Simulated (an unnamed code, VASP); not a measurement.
Ti in VASP and in the unnamed code

INCAR

```
SYSTEM = Ti
  PREC = Accurate
  ENCUT = 520
  EDIFF = 1E-7
  ISMEAR = 0
  SIGMA = 0.15
  LREAL = .FALSE.
  LASPH = .TRUE.
  NELM = 100
  ALGO = Fast
  ISIF = 2
  LWAVE = .FALSE.
  LCHARG = .TRUE.
  GGA = PE
  LELF = .TRUE.
  LVHAR = .TRUE.
  NBANDS = 19
```

Contents of KPOINTS:

```
regular mesh
0
G
  18 18 10
  0 0 0
```

File POSCAR:

```
Ti
1.0
    2.9749850948      0.0000000000      0.0000000000
   -1.4874925474      2.5764126680      0.0000000000
    0.0000000000      0.0000000000      4.7086892676
Ti
2
Direct
    0.3333333333      0.6666666667      0.2500000000
    0.6666666667      0.3333333333      0.7500000000
```

Input for the unnamed code:

```yaml
crystal:
  lattice:
    - [2.9749850948, 0.0, 0.0]
    - [-1.4874925474, 2.576412668, 0.0]
    - [0.0, 0.0, 4.7086892676]
  atoms:
    - { symbol: Ti, position: [0.3333333333, 0.6666666667, 0.25] }
    - { symbol: Ti, position: [0.6666666667, 0.3333333333, 0.75] }
basis:
  ecutwfc: 520.0
kpoints:
  mp_grid: { grid: [18, 18, 10] }
hamiltonian:
  xc: pbe
  pseudopotentials: { kind: paw, paw: { folder: soft_1 } }
scf:
  occupations: { method: gaussian, width: 0.15 }
output:
  forces: true
  stress: true
  eigenvalues: true
  write_density: true
  write_potential: true
  elf: true
  volumetric_format: npy
```

Change from the starting cell: mode 4 frozen in at +0.000 Å, equal normal strain along x, y and z +0.0125.

Alike in both runs: task single point; functional PBE; k mesh 18 × 18 × 10; occupations gaussian, width 0.15 eV; no spin polarisation.

|  | VASP | unnamed code |
| --- | --- | --- |
| version | VASP 6.6.1 | unnamed code |
| potentials or method | VASP PAW PBE potentials, release 64 (Ti_sv) | scalar-relativistic, plane waves, PAW |
| plane-wave cutoff (eV) | 520 | 520 |
| valence electrons in the cell | 24 | 24 |

VASP gave:

```
gap on the k mesh at the Fermi level (eV)                     : none
pressure (GPa)                                                : -4.1
traceless stress, the component that is largest in VASP (GPa) : -0.07
```

Q: Estimate the unnamed code's values.

A: gap on the k mesh at the Fermi level (eV): none; pressure (GPa): -3.9; traceless stress, the component that is largest in VASP (GPa): -0.07.

A gap of «none» marks a metal or a gap that the smearing closes.

Run times:

|  | VASP | unnamed code |
| --- | --- | --- |
| wall time | not given | 19 s |
| run on | 1 core | 1 thread |
| processor | Intel Xeon Platinum 8259CL (Skylake/Cascade Lake) | Arm Neoverse N1 |
| launch command | `mpirun -np 1 vasp_std > vasp.out` | `dft run input.yaml --threads 1 --pin off --max-ram 2048MiB --backend cpu --events-out ev --progress --plain --runs-dir out` |

Each time is that of a single run on a shared host, so it is rough. A time includes anything else that the run computed. The unnamed code was a development build. These times show the scale of the cost.
